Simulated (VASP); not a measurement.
# F (Im-3m) in VASP: single point with PBE

Aim: the single point of F with PBE.

Everything below comes from runs of VASP 6.6.1. Logs are shortened: lines on timing, memory, paths and dates and some standing lists are left out, and cuts for length are marked.

**1. The cell of the first run**

The structure is cubic, space group Im-3m (No. 229). Conventional cell: a = 2.407 Å, b = 2.407 Å, c = 2.407 Å, α = 90.00°, β = 90.00°, γ = 90.00°. Within 2.8 Å of F (site symmetry m-3m) lie 14 F at 2.08 to 2.41 Å.

**2. Single point, PBE**

The input, INCAR:

```
SYSTEM = F
PREC = Accurate ; ENCUT = 600
EDIFF = 1E-6 ; ISMEAR = -1
SIGMA = 0.08 ; LREAL = .FALSE.
LASPH = .TRUE. ; NELM = 120
ALGO = Normal ; ISIF = 2
LWAVE = .FALSE. ; LCHARG = .FALSE.
GGA = PE ; NBANDS = 10
GGA_COMPAT = .FALSE.
```

The input, KPOINTS:

```
Automatic mesh
0
G
  21 21 21
  0 0 0
```

The input, POSCAR:

```
F
1.0
   -1.2036082526      1.2036082526      1.2036082526
    1.2036082526     -1.2036082526      1.2036082526
    1.2036082526      1.2036082526     -1.2036082526
F
1
Direct
    0.0000000000      0.0000000000      0.0000000000
```

Potentials or basis: VASP PAW PBE potentials, release 64 (F).

On the command line:

```sh
$ cat potpaw_PBE.64/F/POTCAR > POTCAR
$ mpirun -np 1 vasp_std > vasp.out
```

OUTCAR:

```text
SYSTEM = F
   PREC = Accurate
   ENCUT = 600
   EDIFF = 1E-6
   ISMEAR = -1
   LREAL = .FALSE.
   LASPH = .TRUE.
   NELM = 120
   ISIF = 2
   GGA = PE

 ion  position               nearest neighbor table
   1  0.000  0.000  0.000-

  LATTYP: Found a body centered cubic cell.
 ALAT       =     2.4072165052

  Lattice vectors:

 A1 = (  -1.2036082526,   1.2036082526,   1.2036082526)
 A2 = (   1.2036082526,  -1.2036082526,   1.2036082526)
 A3 = (   1.2036082526,   1.2036082526,  -1.2036082526)

Analysis of symmetry for initial positions (statically):
=====================================================================
 Subroutine PRICEL returns:
 Original cell was already a primitive cell.

 Routine SETGRP: Setting up the symmetry group for a
 body centered cubic supercell.

 Subroutine GETGRP returns: Found 48 space group operations
 (whereof 48 operations were pure point group operations)
 out of a pool of 48 trial point group operations.

The static configuration has the point symmetry O_h .

Analysis of symmetry for dynamics (positions and initial velocities):
=====================================================================
 Subroutine PRICEL returns:
 Original cell was already a primitive cell.

 Routine SETGRP: Setting up the symmetry group for a
 body centered cubic supercell.

 Subroutine GETGRP returns: Found 48 space group operations
 (whereof 48 operations were pure point group operations)
 out of a pool of 48 trial point group operations.

The dynamic configuration has the point symmetry O_h .

 Subroutine INISYM returns: Found 48 space group operations
 (whereof 48 operations are pure point group operations),
 and found     1 'primitive' translations

----------------------------------------------------------------------------------------

                                     Primitive cell

  volume of cell :       6.9745

  direct lattice vectors                    reciprocal lattice vectors
    -1.203608253  1.203608253  1.203608253     0.000000000  0.415417557  0.415417557
     1.203608253 -1.203608253  1.203608253     0.415417557  0.000000000  0.415417557
     1.203608253  1.203608253 -1.203608253     0.415417557  0.415417557  0.000000000

  length of vectors
     2.084710646  2.084710646  2.084710646     0.587489143  0.587489143  0.587489143

  position of ions in fractional coordinates (direct lattice)
     0.000000000  0.000000000  0.000000000

  ion indices of the primitive-cell ions
   primitive index   ion index
                 1           1

----------------------------------------------------------------------------------------

 KPOINTS: Automatic mesh

Automatic generation of k-mesh.
 Grid dimensions read from file:
 generate k-points for:   21   21   21

 Generating k-lattice:

  Cartesian coordinates                     Fractional coordinates (reciprocal lattice)
     0.000000000  0.019781788  0.019781788     0.047619048  0.000000000  0.000000000
     0.019781788  0.000000000  0.019781788     0.000000000  0.047619048  0.000000000
     0.019781788  0.019781788  0.000000000     0.000000000  0.000000000  0.047619048

  Length of vectors
     0.027975673  0.027975673  0.027975673

  Shift w.r.t. Gamma in fractional coordinates (k-lattice)
     0.000000000  0.000000000  0.000000000

 Subroutine IBZKPT returns following result:
 ===========================================

 Found    286 irreducible k-points:

 Following reciprocal coordinates:
            Coordinates               Weight
  0.000000  0.000000  0.000000      1.000000
  0.047619  0.000000  0.000000     12.000000
  0.095238  0.000000  0.000000     12.000000
  0.142857  0.000000  0.000000     12.000000
  0.190476  0.000000  0.000000     12.000000
  0.238095  0.000000  0.000000     12.000000
[... 16 lines left out ...]
  0.142857  0.095238 -0.000000     48.000000
  0.190476  0.095238 -0.000000     48.000000
 [... further k-points ...]
   k-points           NKPTS =    286   k-points in BZ     NKDIM =    286   number of bands    NBANDS=     10
   number of dos      NEDOS =    301   number of ions     NIONS =      1
   total plane-waves  NPLWV =   5832
   dimension x,y,z NGX =    18 NGY =   18 NGZ =   18
   dimension x,y,z NGXF=    36 NGYF=   36 NGZF=   36
   ions per type =               1
   NGX,Y,Z   is equivalent  to a cutoff of  14.35, 14.35, 14.35 a.u.
   NGXF,Y,Z  is equivalent  to a cutoff of  28.71, 28.71, 28.71 a.u.
 SYSTEM =  F
   PREC   = accura    normal or accurate (medium, high low for compatibility)
   ISTART =      0    job   : 0-new  1-cont  2-samecut
   ICHARG =      2    charge: 1-file 2-atom 10-const
   ISPIN  =      1    spin polarized calculation?
   LNONCOLLINEAR =      F non collinear calculations
   LSORBIT =      F    spin-orbit coupling
   LASPH  =      T    aspherical Exc in radial PAW
   ENCUT  =  600.0 eV  44.10 Ry    6.64 a.u.   4.16  4.16  4.16*2*pi/ulx,y,z
   NELM   =    120;   NELMIN=  2; NELMDL= -5     # of ELM steps
   EDIFF  = 0.1E-05   stopping-criterion for ELM
   LREAL  =      F    real-space projection
   EDIFFG = 0.1E-04   stopping-criterion for IOM
   NSW    =      0    number of steps for IOM
   IBRION =     -1    ionic relax: 0-MD 1-quasi-New 2-CG
   NFREE  =      0    steps in history (QN), initial steepest desc. (CG)
   ISIF   =      2    stress and relaxation
   ISYM   =      2    0-nonsym 1-usesym 2-fastsym
   POTIM  = 0.5000    time-step for ionic-motion
   TEBEG  =    0.0;   TEEND  =   0.0 temperature during run
   PSTRESS=    0.0 pullay stress
   NELECT =       7.0000    total number of electrons
   NUPDOWN=      -1.0000    fix difference up-down
   EMIN   =  10.00;   EMAX   =-10.00  energy-range for DOS
   EFERMI =   0.00;   METHOD = LEGACY
   ISMEAR =    -1;   SIGMA  =   0.08  broadening in eV -4-tet -1-fermi 0-gaus
   EFERMI_NEDOS =   21; number of points for ismear=-14 and -15
   IALGO  =     38    algorithm
   IMIX   =      4    mixing-type and parameters
     AMIX     =   0.40;   BMIX     =  1.00
     AMIX_MAG =   1.60;   BMIX_MAG =  1.00
  volume/ion in A,a.u.               =       6.97        47.07
  Fermi-wavevector in a.u.,A,eV,Ry     =   1.639088  3.097428 36.553556  2.686611
  Thomas-Fermi vector in A             =   2.729952
   LORBIT       =      0    0 simple, 1 ext, 2 COOP (PROOUT), +10 PAW based schemes
   GGA     = PE    functional components
   LHFCALC =     F    Hartree Fock is set to
   AEXX    =    0.0000 exact exchange contribution
   IVDW    =     0    specifies the selected vdW correction
   LEPSILON=     F    determine dielectric tensor
   LRPA    =     F    only Hartree local field effects (RPA)
 non-spin polarized calculation
  energy-cutoff  :      600.00
  volume of cell :        6.97
 maximum number of plane-waves:       242
 NGX is ok and might be reduce to    18

 number of electron       7.0000007 magnetization

 Free energy of the ion-electron system (eV)
  ---------------------------------------------------
  ext. energy  EPLUGINS =         0.00000000
  ---------------------------------------------------
  free energy    TOTEN  =        -0.48747045 eV

  energy without entropy =       -0.45044184  energy(sigma->0) =       -0.46895615

 E-fermi :   0.7588     XC(G=0): -12.4899

 val. band max:        0.7572989542   @ k =  -0.1905   0.1905   0.0952
 cond. band min:       0.7628765862   @ k =  -0.3333  -0.3810   0.0476
 fundamental gap:      0.0055776321
 Fermi energy:         0.7587644859

 k-point     1 :       0.0000    0.0000    0.0000
  band No.  band energies     occupation
      1     -24.0999      2.00000
      2       1.5574      0.00009
      3       1.5574      0.00009
      4       1.5574      0.00009
      5      18.6856      0.00000
      6      42.2043      0.00000
      7      42.2043      0.00000
      8      42.2043      0.00000
      9      46.1877      0.00000
     10      46.1877      0.00000

 k-point     2 :       0.0476    0.0000    0.0000
  band No.  band energies     occupation
      1     -24.0366      2.00000
      2       1.3788      0.00086
      3       1.5138      0.00016
      4       1.5516      0.00010
      5      18.8453      0.00000
      6      41.3750      0.00000
      7      41.5036      0.00000
      8      42.4024      0.00000
      9      44.9018      0.00000
     10      45.5005      0.00000

 k-point     3 :       0.0952    0.0000    0.0000
  band No.  band energies     occupation
      1     -23.8490      2.00000
      2       0.8682      0.40590
      3       1.3882      0.00077
      4       1.5343      0.00012
      5      19.2966      0.00000
      6      39.0061      0.00000
      7      40.0412      0.00000
      8      42.9874      0.00000
      9      44.4417      0.00000
     10      44.5897      0.00000

 k-point     4 :       0.1429    0.0000    0.0000
  band No.  band energies     occupation
      1     -23.5444      2.00000
      2       0.0900      1.99953
      3       1.1948      0.00855
      4       1.5070      0.00017
      5      19.9671      0.00000
      6      36.3454      0.00000
      7      38.4589      0.00000
      8      43.5479      0.00000
      9      43.9321      0.00000
     10      45.0230      0.00000

 k-point     5 :       0.1905    0.0000    0.0000
  band No.  band energies     occupation
      1     -23.1357      2.00000
      2      -0.8753      2.00000
      3       0.9547      0.15905
      4       1.4716      0.00027
      5      20.7608      0.00000
      6      33.9199      0.00000
      7      36.9750      0.00000
      8      42.8995      0.00000
      9      45.1905      0.00000
     10      45.7686      0.00000

 k-point     6 :       0.2381    0.0000    0.0000
  band No.  band energies     occupation
      1     -22.6429      2.00000
      2      -1.9456      2.00000
      3       0.6918      1.39572
      4       1.4308      0.00045
      5      21.5729      0.00000
      6      31.8673      0.00000
      7      35.6625      0.00000
      8      42.5024      0.00000
      9      46.6915      0.00000
     10      46.6993      0.00000
[... 183 lines left out ...]
 k-point    21 :       0.4762    0.0476   -0.0000
  band No.  band energies     occupation
      1     -20.3365      2.00000
      2      -6.0152      2.00000
      3      -0.2982      2.00000
      4       1.2041      0.00762
      5      23.1675      0.00000
      6      28.2280      0.00000
      7      32.1147      0.00000
      8      42.9715      0.00000
      9      50.4082      0.00000
     10      53.7989      0.00000

 k-point    22 :       0.0952    0.0952    0.0000
  band No.  band energies     occupation
      1     -23.3664      2.00000
      2      -0.2999      2.00000
      3       1.1551      0.01401
      4       1.3742      0.00091
      5      20.3415      0.00000
      6      35.5847      0.00000
      7      37.0150      0.00000
      8      43.0959      0.00000
      9      44.4336      0.00000
     10      46.7206      0.00000

 k-point    23 :       0.1429    0.0952   -0.0000
  band No.  band energies     occupation
      1     -22.9663      2.00000
      2      -1.1584      2.00000
      3       0.8934      0.31354
      4       1.3038      0.00220
      5      21.1038      0.00000
      6      33.5153      0.00000
      7      35.6417      0.00000
      8      42.9580      0.00000
      9      45.5853      0.00000
     10      47.4467      0.00000

 k-point    24 :       0.1905    0.0952   -0.0000
  band No.  band energies     occupation
      1     -22.4852      2.00000
      2      -2.1140      2.00000
      3       0.5770      1.81305
      4       1.2444      0.00461
      5      21.9067      0.00000
      6      31.6228      0.00000
      7      34.5178      0.00000
      8      42.8747      0.00000
      9      46.9504      0.00000
     10      48.2309      0.00000

 [... further k-points ...]

------------------------ aborting loop because EDIFF is reached ----------------------------------------

  FORCE on cell =-STRESS in cart. coord.  units (eV):
  Direction    XX          YY          ZZ          XY          YZ          ZX
  --------------------------------------------------------------------------------------
  -------------------------------------------------------------------------------------
  Total        2.2662475      2.2662475      2.2662475     -0.0000000      0.0000000      0.0000000
  in kB      520.5979492    520.5979492    520.5979492     -0.0000000      0.0000000      0.0000000
  external PRESSURE =     520.5979492 kB  Pullay stress =       0.0000000 kB

 VOLUME and BASIS-vectors are now :
 -----------------------------------------------------------------------------
  energy-cutoff  :      600.00
  volume of cell :        6.97
      direct lattice vectors                 reciprocal lattice vectors
    -1.203608253  1.203608253  1.203608253     0.000000000  0.415417557  0.415417557
     1.203608253 -1.203608253  1.203608253     0.415417557  0.000000000  0.415417557
     1.203608253  1.203608253 -1.203608253     0.415417557  0.415417557  0.000000000

 POSITION                                       TOTAL-FORCE (eV/Angst)
 -----------------------------------------------------------------------------------
      0.00000      0.00000      0.00000         0.000000      0.000000      0.000000
 -----------------------------------------------------------------------------------
    total drift:                                0.000000     -0.000000      0.000000

  FREE ENERGIE OF THE ION-ELECTRON SYSTEM (eV)
  ---------------------------------------------------
  free  energy   TOTEN  =        -0.4874704507 eV

  energy  without entropy=       -0.4504418412  energy(sigma->0) =       -0.46895615
```

Run time: 13 s. Hardware: 1 thread of AMD EPYC 7R13 (Zen 3), shared host; peak memory 0.1 GiB.

Results:

```yaml
Free_energy: -0.4875 eV
Pressure: 52.1 GPa
Band_gap_on_the_k_mesh: zero (an odd number of electrons rules out a gap without spin polarisation)
```

Caveat: the cell stands under pressure; the nearest neighbours stand farther apart than a usual bond; an odd number of electrons without spin polarisation forces a metal; a magnetic or distorted state may lie lower.
